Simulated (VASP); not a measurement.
Crystal: HfSi3W.

```
Hf Si W
1.0
     4.43758    0.00000    0.00000
    -2.21879    3.84306    0.00000
     0.00000    0.00000    5.80207
Hf Si W
1 3 1
Direct
  0.00000 0.00000 0.50000
  0.50000 0.00000 0.50000
  0.00000 0.50000 0.50000
  0.50000 0.50000 0.50000
  0.00000 0.00000 0.00000
```

The cell was generated, and may not be a known phase.

| Property | Result |
| --- | --- |
| Program | VASP 6.6.1 |
| Task | relaxation of cell and atoms |
| Functional | PBE |
| Potentials or basis | VASP PAW PBE potentials, release 64 (Hf_pv, Si, W_sv) |
| Cutoff | 500 eV |
| k mesh | 4 × 4 × 3 |
| Occupations | gaussian, width 0.2 eV |
| Spin | no spin polarisation |

At the start: pressure 43.7 GPa; volume 19.79 Å³/atom.

**Question.** How do energy, volume and symmetry change on relaxing?

**Answer.** Over 10 steps the energy falls by 1425.8 meV/atom and the volume is 23.29 Å³/atom (+17.7 %); space group P6/mmm (No. 191, to 0.1 Å) before and after.

The path:
```csv
step,energy change (eV),largest force (eV/Å),pressure (GPa),volume (Å³)
1,0.0000,0.0000,43.67,98.95
2,-2.5610,0.0000,-10.81,183.75
3,-6.4787,0.0000,-7.53,134.99
4,-6.5235,0.0000,-6.66,132.67
5,-6.5355,0.0000,-5.16,129.69
6,-6.5379,0.0000,-5.51,130.33
7,-7.1191,0.0000,-1.09,118.09
8,-7.1192,0.0000,-1.14,118.18
9,-7.1267,0.0000,0.58,115.67
10,-7.1289,0.0000,0.00,116.46
```

Final structure:
```xyz
5
Lattice="5.1642 0.0000 0.0000 -2.5821 4.4724 0.0000 0.0000 0.0000 5.0425" Properties=species:S:1:pos:R:3 pbc="T T T"
Hf    0.0000    0.0000    2.5212
Si    2.5821    0.0000    2.5212
Si   -1.2911    2.2362    2.5212
Si    1.2911    2.2362    2.5212
W     0.0000    0.0000    0.0000
```

Caveat: the k points lie up to 0.42 Å⁻¹ apart in the final cell, too coarse for converged energies and pressures of a metal; the volume moved by over 15 % at a fixed basis, so the end points are rough.

Run time: the PBE cell relaxation behind this (5 atoms in its input) needed 2.3 min on one MPI rank of Intel Xeon (Emerald Rapids). The command was `mpirun -np 1 vasp_std > vasp.out`. The host was shared, so the time is rough.
